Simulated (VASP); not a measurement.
# Au (P6_3/mmc) in VASP: notebook, part 2 of 3

VASP 6.6.1. Earlier steps stand in the parts before.

## 3. Electric field gradients, PBE (zz strain of -2 %)

INCAR reads:

```
SYSTEM = Au
PREC     = Accurate       ! precision mode
ENCUT    = 400            ! plane-wave cutoff, eV
EDIFF    = 1E-8           ! SCF threshold, eV
ISMEAR   = -1             ! smearing method
SIGMA    = 0.03           ! smearing width, eV
LREAL    = .FALSE.        ! projectors in reciprocal space
LASPH    = .TRUE.         ! aspherical terms in the spheres
NELM     = 120            ! most SCF steps
ALGO     = Normal         ! electronic algorithm
ISIF     = 2              ! what is computed and relaxed
LWAVE    = .FALSE.        ! write WAVECAR
LCHARG   = .FALSE.        ! write CHGCAR
GGA      = PE             ! functional
LEFG     = .TRUE.       
NBANDS   = 18             ! bands
GGA_COMPAT= .FALSE.
```

KPOINTS reads:

```
regular mesh
0
G
  14 14 8
  0 0 0
```

POSCAR reads:

```
Au
1.0
    2.8999984104      0.0000000000      0.0000000000
   -1.4499992052      2.5114722944      0.0000000000
    0.0000000000      0.0000000000      4.7824000000
Au
2
Direct
    0.3333333333      0.6666666667      0.7500000000
    0.6666666667      0.3333333333      0.2500000000
```

Potentials or basis: VASP PAW PBE potentials, release 64 (Au).

Command:

```console
$ cat potpaw_PBE.64/Au/POTCAR > POTCAR
$ mpirun -np 1 vasp_std > vasp.out
```

OUTCAR:

```text
SYSTEM = Au
   PREC = Accurate
   ENCUT = 400
   EDIFF = 1E-8
   ISMEAR = -1
   LREAL = .FALSE.
   LASPH = .TRUE.
   NELM = 120
   ISIF = 2
   GGA = PE

 ion  position               nearest neighbor table
   1  0.333  0.667  0.750-   2 2.92   2 2.92   2 2.92   2 2.92   2 2.92   2 2.92
   2  0.667  0.333  0.250-   1 2.92   1 2.92   1 2.92   1 2.92   1 2.92   1 2.92

  LATTYP: Found a hexagonal cell.
 ALAT       =     2.8999984104
 C/A-ratio  =     1.6491043522

  Lattice vectors:

 A1 = (   2.8999984104,   0.0000000000,   0.0000000000)
 A2 = (  -1.4499992052,   2.5114722944,   0.0000000000)
 A3 = (   0.0000000000,   0.0000000000,   4.7824000000)

Analysis of symmetry for initial positions (statically):
=====================================================================
 Subroutine PRICEL returns:
 Original cell was already a primitive cell.

 Routine SETGRP: Setting up the symmetry group for a
 hexagonal supercell.

 Subroutine GETGRP returns: Found 24 space group operations
 (whereof 12 operations were pure point group operations)
 out of a pool of 24 trial point group operations.

The static configuration has the point symmetry D_3d.
 The point group associated with its full space group is D_6h.

Analysis of symmetry for dynamics (positions and initial velocities):
=====================================================================
 Subroutine PRICEL returns:
 Original cell was already a primitive cell.

 Routine SETGRP: Setting up the symmetry group for a
 hexagonal supercell.

 Subroutine GETGRP returns: Found 24 space group operations
 (whereof 12 operations were pure point group operations)
 out of a pool of 24 trial point group operations.

The dynamic configuration has the point symmetry D_3d.
 The point group associated with its full space group is D_6h.

 Subroutine INISYM returns: Found 24 space group operations
 (whereof 12 operations are pure point group operations),
 and found     1 'primitive' translations

----------------------------------------------------------------------------------------

                                     Primitive cell

  volume of cell :      34.8315

  direct lattice vectors                    reciprocal lattice vectors
     2.899998410  0.000000000  0.000000000     0.344827775  0.199086409  0.000000000
    -1.449999205  2.511472294  0.000000000     0.000000000  0.398172818  0.000000000
     0.000000000  0.000000000  4.782400000     0.000000000  0.000000000  0.209100033

  length of vectors
     2.899998410  2.899998410  4.782400000     0.398172818  0.398172818  0.209100033

  position of ions in fractional coordinates (direct lattice)
     0.333333333  0.666666667  0.750000000
     0.666666667  0.333333333  0.250000000

  ion indices of the primitive-cell ions
   primitive index   ion index
                 1           1
                 2           2

----------------------------------------------------------------------------------------

[... 70 lines left out ...]
   LREAL  =      F    real-space projection
   EDIFFG = 0.1E-06   stopping-criterion for IOM
   NSW    =      0    number of steps for IOM
   IBRION =     -1    ionic relax: 0-MD 1-quasi-New 2-CG
   NFREE  =      0    steps in history (QN), initial steepest desc. (CG)
   ISIF   =      2    stress and relaxation
   ISYM   =      2    0-nonsym 1-usesym 2-fastsym
   POTIM  = 0.5000    time-step for ionic-motion
   TEBEG  =    0.0;   TEEND  =   0.0 temperature during run
   PSTRESS=    0.0 pullay stress
   NELECT =      22.0000    total number of electrons
   NUPDOWN=      -1.0000    fix difference up-down
   EMIN   =  10.00;   EMAX   =-10.00  energy-range for DOS
   EFERMI =   0.00;   METHOD = LEGACY
   ISMEAR =    -1;   SIGMA  =   0.03  broadening in eV -4-tet -1-fermi 0-gaus
   EFERMI_NEDOS =   21; number of points for ismear=-14 and -15
   IALGO  =     38    algorithm
   IMIX   =      4    mixing-type and parameters
     AMIX     =   0.40;   BMIX     =  1.00
     AMIX_MAG =   1.60;   BMIX_MAG =  1.00
  volume/ion in A,a.u.               =      17.42       117.53
  Fermi-wavevector in a.u.,A,eV,Ry     =   1.404618  2.654344 26.843656  1.972953
  Thomas-Fermi vector in A             =   2.527162
   LORBIT       =      0    0 simple, 1 ext, 2 COOP (PROOUT), +10 PAW based schemes
   GGA     = PE    functional components
   LHFCALC =     F    Hartree Fock is set to
   AEXX    =    0.0000 exact exchange contribution
   IVDW    =     0    specifies the selected vdW correction
   LEPSILON=     F    determine dielectric tensor
   LRPA    =     F    only Hartree local field effects (RPA)
 non-spin polarized calculation
  energy-cutoff  :      400.00
  volume of cell :       34.83
 maximum number of plane-waves:       652
 NGX is ok and might be reduce to    20

 number of electron      22.0000001 magnetization

 Free energy of the ion-electron system (eV)
  ---------------------------------------------------
  ext. energy  EPLUGINS =         0.00000000
  ---------------------------------------------------
  free energy    TOTEN  =        -6.40263889 eV

  energy without entropy =       -6.39947864  energy(sigma->0) =       -6.40105876

 E-fermi :   9.0550     XC(G=0): -12.5866

 val. band max:        9.0238324004   @ k =   0.3571   0.1429   0.2500
 cond. band min:       9.0590352832   @ k =   0.4286   0.0714   0.1250
 fundamental gap:      0.0352028828
 Fermi energy:         9.0549616773

 k-point     1 :       0.0000    0.0000    0.0000
  band No.  band energies     occupation
      1      -0.5123      2.00000
      2       1.9672      2.00000
      3       4.4704      2.00000
      4       4.6476      2.00000
      5       4.6476      2.00000
      6       4.9696      2.00000
[... 481 lines left out ...]
      5       4.4428      2.00000
      6       4.5892      2.00000
[... 10 lines left out ...]
     17      20.1143      0.00000
     18      20.3704      0.00000

 [... further k-points ...]
[... 5 lines left out ...]
  --------------------------------------------------------------------------------------
  -------------------------------------------------------------------------------------
  Total        0.9910321      0.9910321      1.1846955      0.0000000      0.0000000      0.0000000
  in kB       45.5854490     45.5854490     54.4935737      0.0000000      0.0000000      0.0000000
  external PRESSURE =      48.5548239 kB  Pullay stress =       0.0000000 kB

 VOLUME and BASIS-vectors are now :
 -----------------------------------------------------------------------------
  energy-cutoff  :      400.00
  volume of cell :       34.83
      direct lattice vectors                 reciprocal lattice vectors
     2.899998410  0.000000000  0.000000000     0.344827775  0.199086409  0.000000000
    -1.449999205  2.511472294  0.000000000     0.000000000  0.398172818  0.000000000
     0.000000000  0.000000000  4.782400000     0.000000000  0.000000000  0.209100033

 POSITION                                       TOTAL-FORCE (eV/Angst)
 -----------------------------------------------------------------------------------
     -0.00000      1.67431      3.58680        -0.000000     -0.000000      0.000000
      1.45000      0.83716      1.19560         0.000000      0.000000      0.000000
 -----------------------------------------------------------------------------------
    total drift:                               -0.000000      0.000000     -0.000000

  FREE ENERGIE OF THE ION-ELECTRON SYSTEM (eV)
  ---------------------------------------------------
  free  energy   TOTEN  =        -6.4026388867 eV

  energy  without entropy=       -6.3994786429  energy(sigma->0) =       -6.40105876

 Electric field gradients (V/A^2)
---------------------------------------------------------------------
 ion       V_xx      V_yy      V_zz      V_xy      V_xz      V_yz
---------------------------------------------------------------------
   1      -3.379    -3.379     6.758    -0.000     0.000    -0.000
   2      -3.379    -3.379     6.758    -0.000    -0.000     0.000
---------------------------------------------------------------------

 Electric field gradients after diagonalization (V/A^2)
 (convention: |V_zz| > |V_xx| > |V_yy|)
----------------------------------------------------------------------
 ion       V_xx      V_yy      V_zz     asymmetry (V_yy - V_xx)/ V_zz
----------------------------------------------------------------------
   1      -3.380    -3.379     6.758       0.000
   2      -3.380    -3.379     6.758       0.000
----------------------------------------------------------------------

           NMR quadrupolar parameters

 Cq : quadrupolar parameter    Cq=e*Q*V_zz/h
 eta: asymmetry parameters     (V_yy - V_xx)/ V_zz
 Q  : nuclear electric quadrupole moment in mb (millibarn)
----------------------------------------------------------------------
 ion       Cq(MHz)       eta       Q (mb)
----------------------------------------------------------------------
   1       0.016       0.000       1.000
   2       0.016       0.000       1.000
----------------------------------------------------------------------
```

It took 38 s on 1 thread of Intel Xeon 8259CL, shared host; peak memory 0.17 GiB.

Results:

```yaml
Free_energy: -6.4026 eV
Pressure: 4.9 GPa
Band_gap_on_the_k_mesh: zero (bands 11 and 12 overlap by 6.41 eV)
Largest_electric_field_gradient_by_atom: Au +6.8 V/Å²
```

Levels at points of the mesh, in eV from the Fermi level:
```
           k point  band 9  band 10  band 11  band 12  band 13  band 14
(0.00, 0.00, 0.00)   -3.53    -2.12    -2.12    -0.86     2.86    14.55
(0.50, 0.00, 0.00)   -1.85    -1.68     0.37     1.49     5.88     7.37
(0.00, 0.00, 0.50)   -2.57    -2.57    -2.57    -2.57    10.95    10.95
(0.50, 0.00, 0.50)   -1.76    -1.76     0.54     0.54     3.87     3.87
```

Electric field gradients, principal values (V/Å²):
```
atom   least  middle  greatest (by size)
1 Au  -3.379  -3.380               6.758
2 Au  -3.379  -3.380               6.758
```

Caveat: the cell differs from its parent crystal (zz strain of -2 %); the cell stands under pressure; without QUAD_EFG the Cq values of the log hold for a quadrupole moment of 1 mb, not for the nuclei; spin-orbit coupling is left out, which moves the levels of the heavy elements.

## 4. Electric field gradients, PBE (zz strain of -1 %)

INCAR reads:

```
PREC = Accurate
ENCUT = 400
EDIFF = 1E-8
ISMEAR = -1
SIGMA = 0.03
LREAL = False
LASPH = True
NELM = 120
ALGO = Normal
ISIF = 2
LWAVE = False
LCHARG = False
GGA = PE
LEFG = True
NBANDS = 18
GGA_COMPAT = False
```

KPOINTS reads:

```
regular mesh
0
Gamma
  14 14 8
```

Changes to POSCAR since step 3:

```diff
@@ -4,3 +4,3 @@
    -1.4499992052      2.5114722944      0.0000000000
-    0.0000000000      0.0000000000      4.7824000000
+    0.0000000000      0.0000000000      4.8312000000
 Au
```

Potentials or basis: VASP PAW PBE potentials, release 64 (Au).

Command:

```console
$ cat potpaw_PBE.64/Au/POTCAR > POTCAR
$ mpirun -np 1 vasp_std > vasp.out
```

OUTCAR:

```text
PREC = Accurate
   ENCUT = 400
   EDIFF = 1E-8
   ISMEAR = -1
   LREAL = False
   LASPH = True
   NELM = 120
   ISIF = 2
   GGA = PE

 ion  position               nearest neighbor table
   1  0.333  0.667  0.750-   2 2.94   2 2.94   2 2.94   2 2.94   2 2.94   2 2.94
   2  0.667  0.333  0.250-   1 2.94   1 2.94   1 2.94   1 2.94   1 2.94   1 2.94

  LATTYP: Found a hexagonal cell.
 ALAT       =     2.8999984104
 C/A-ratio  =     1.6659319476

  Lattice vectors:

 A1 = (   2.8999984104,   0.0000000000,   0.0000000000)
 A2 = (  -1.4499992052,   2.5114722944,   0.0000000000)
 A3 = (   0.0000000000,   0.0000000000,   4.8312000000)

Analysis of symmetry for initial positions (statically):
=====================================================================
 Subroutine PRICEL returns:
 Original cell was already a primitive cell.

 Routine SETGRP: Setting up the symmetry group for a
 hexagonal supercell.

 Subroutine GETGRP returns: Found 24 space group operations
 (whereof 12 operations were pure point group operations)
 out of a pool of 24 trial point group operations.

The static configuration has the point symmetry D_3d.
 The point group associated with its full space group is D_6h.

Analysis of symmetry for dynamics (positions and initial velocities):
=====================================================================
 Subroutine PRICEL returns:
 Original cell was already a primitive cell.

 Routine SETGRP: Setting up the symmetry group for a
 hexagonal supercell.

 Subroutine GETGRP returns: Found 24 space group operations
 (whereof 12 operations were pure point group operations)
[... 152 lines left out ...]

 val. band max:        8.8955080472   @ k =   0.3571   0.1429   0.2500
 cond. band min:       8.9298842055   @ k =   0.4286   0.0714   0.1250
 fundamental gap:      0.0343761584
 Fermi energy:         8.9222536918

 k-point     1 :       0.0000    0.0000    0.0000
  band No.  band energies     occupation
      1      -0.5721      2.00000
      2       1.8634      2.00000
      3       4.3021      2.00000
      4       4.5323      2.00000
      5       4.5323      2.00000
      6       4.8361      2.00000
[... 481 lines left out ...]
      5       4.3380      2.00000
      6       4.4730      2.00000
[... 10 lines left out ...]
     17      19.8626      0.00000
     18      20.0977      0.00000

 [... further k-points ...]
[... 5 lines left out ...]
  --------------------------------------------------------------------------------------
  -------------------------------------------------------------------------------------
  Total        0.7336838      0.7336838      0.6700844     -0.0000000     -0.0000000      0.0000000
  in kB       33.4070687     33.4070687     30.5111738     -0.0000000     -0.0000000      0.0000000
  external PRESSURE =      32.4417704 kB  Pullay stress =       0.0000000 kB

 VOLUME and BASIS-vectors are now :
 -----------------------------------------------------------------------------
  energy-cutoff  :      400.00
  volume of cell :       35.19
      direct lattice vectors                 reciprocal lattice vectors
     2.899998410  0.000000000  0.000000000     0.344827775  0.199086409  0.000000000
    -1.449999205  2.511472294  0.000000000     0.000000000  0.398172818  0.000000000
     0.000000000  0.000000000  4.831200000     0.000000000  0.000000000  0.206987912

 POSITION                                       TOTAL-FORCE (eV/Angst)
 -----------------------------------------------------------------------------------
     -0.00000      1.67431      3.62340         0.000000      0.000000      0.000000
      1.45000      0.83716      1.20780        -0.000000     -0.000000      0.000000
 -----------------------------------------------------------------------------------
    total drift:                               -0.000000      0.000000     -0.000000

  FREE ENERGIE OF THE ION-ELECTRON SYSTEM (eV)
  ---------------------------------------------------
  free  energy   TOTEN  =        -6.4122880972 eV

  energy  without entropy=       -6.4089364822  energy(sigma->0) =       -6.41061229

 Electric field gradients (V/A^2)
---------------------------------------------------------------------
 ion       V_xx      V_yy      V_zz      V_xy      V_xz      V_yz
---------------------------------------------------------------------
   1      -8.881    -8.881    17.762    -0.000     0.000    -0.000
   2      -8.881    -8.881    17.762    -0.000    -0.000     0.000
---------------------------------------------------------------------

 Electric field gradients after diagonalization (V/A^2)
 (convention: |V_zz| > |V_xx| > |V_yy|)
----------------------------------------------------------------------
 ion       V_xx      V_yy      V_zz     asymmetry (V_yy - V_xx)/ V_zz
----------------------------------------------------------------------
   1      -8.882    -8.881    17.762       0.000
   2      -8.882    -8.881    17.762       0.000
----------------------------------------------------------------------

           NMR quadrupolar parameters

 Cq : quadrupolar parameter    Cq=e*Q*V_zz/h
 eta: asymmetry parameters     (V_yy - V_xx)/ V_zz
 Q  : nuclear electric quadrupole moment in mb (millibarn)
----------------------------------------------------------------------
 ion       Cq(MHz)       eta       Q (mb)
----------------------------------------------------------------------
   1       0.043       0.000       1.000
   2       0.043       0.000       1.000
----------------------------------------------------------------------
```

stdout:

```text
POSCAR found type information on POSCAR Au
 POSCAR found :  1 types and       2 ions
 scaLAPACK will be used
 LDA part: xc-table for (Slater+PW92), standard interpolation
 POSCAR, INCAR and KPOINTS ok, starting setup
 FFT: planning ... GRIDC
 FFT: planning ... GRID_SOFT
 FFT: planning ... GRID
 WAVECAR not read
 entering main loop
ion   1

ion   2
```

Run time: 25 s. Hardware: 1 thread of Intel Xeon 8259CL, shared host; peak memory 0.17 GiB.

What came out:

```yaml
Free_energy: -6.4123 eV
Pressure: 3.2 GPa
Band_gap_on_the_k_mesh: zero (bands 11 and 12 overlap by 6.39 eV)
Largest_electric_field_gradient_by_atom: Au +17.8 V/Å²
```

Stress tensor (GPa, compression positive):
```
3.34 0.00 0.00
0.00 3.34 0.00
0.00 0.00 3.05
```

Levels at points of the mesh, in eV from the Fermi level:
```csv
k point,band 8,band 9,band 10,band 11,band 12,band 13,band 14,band 15
"(0.00, 0.00, 0.00)",-3.48,-3.48,-2.15,-2.15,-0.92,2.65,14.58,15.85
"(0.50, 0.00, 0.00)",-1.90,-1.87,-1.69,0.37,1.49,5.75,7.21,7.25
"(0.00, 0.00, 0.50)",-4.44,-2.58,-2.58,-2.58,-2.58,10.62,10.62,14.86
"(0.50, 0.00, 0.50)",-2.35,-1.76,-1.76,0.54,0.54,3.81,3.81,13.23
```

Electric field gradients, principal values (V/Å²):
| atom | least | middle | greatest (by size) |
| --- | --- | --- | --- |
| 1 Au | -8.881 | -8.882 | 17.762 |
| 2 Au | -8.881 | -8.882 | 17.762 |

Caveat: the cell differs from its parent crystal (zz strain of -1 %); the cell stands under pressure; without QUAD_EFG the Cq values of the log hold for a quadrupole moment of 1 mb, not for the nuclei; spin-orbit coupling is left out, which moves the levels of the heavy elements.

(Continued in part 3 of 3.)

The gap in the log of VASP goes by the Fermi energy; the results here count the filled bands.